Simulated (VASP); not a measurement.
Input of a VASP 6.6.1 run:

INCAR

```
SYSTEM = InAs
ALGO     = Normal         ! electronic algorithm
EDIFF    = 1E-6           ! SCF threshold, eV
ENCUT    = 520            ! plane-wave cutoff, eV
GGA      = PE             ! functional
ISIF     = 2              ! what is computed and relaxed
ISMEAR   = -1             ! smearing method
LASPH    = .True.         ! aspherical terms in the spheres
LCHARG   = .True.         ! write CHGCAR
LELF     = .True.         ! ELF
LREAL    = .False.        ! projectors in reciprocal space
LVHAR    = .True.       
LWAVE    = .False.        ! write WAVECAR
NBANDS   = 46             ! bands
NELM     = 80             ! most SCF steps
PREC     = Accurate       ! precision mode
SIGMA    = 0.02           ! smearing width, eV
```

The input KPOINTS:

```
k-points
0
Gamma
  6 4 1
  0 0 0
```

Contents of POSCAR:

```
InAs
1.0
    4.3748353788      0.0000000000      0.0000000000
    0.0000000000      6.1869515259      0.0000000000
    0.0000000000      0.0000000000     22.5623000000
In As
4 4
Direct
    0.0000000000      0.8287722982      0.3776947580
    0.5000000000      0.4000470234      0.4445497831
    0.0000000000      0.9000403013      0.5554501274
    0.5000000000      0.3287660015      0.6223049045
    0.5000000000      0.6220295283      0.3423548659
    0.0000000000      0.1491641340      0.4553130210
    0.5000000000      0.6491575505      0.5446874879
    0.0000000000      0.1220231628      0.6576450511
```

Potentials or basis: VASP PAW PBE potentials, release 64 (In_d, As).

Run with:

```sh
$ cat potpaw_PBE.64/In_d/POTCAR potpaw_PBE.64/As/POTCAR > POTCAR
$ mpirun -np 1 vasp_std > vasp.out
```

(1) Predict the band gap on the k mesh.

(2) What does it give for the largest force?

Results:

(1) 0.78 eV.

(2) 0.019 eV/Å.

Caveat: there is no dipole correction, which matters where the two faces differ; semilocal functionals underestimate gaps, and a narrow one can read as zero; spin-orbit coupling is left out, which moves the levels of the heavy elements.

The PBE single point behind this (8 atoms in its input) needed 6.2 min on one MPI rank of AMD EPYC 9R45 (Zen 5). The host was shared, so the time is rough.
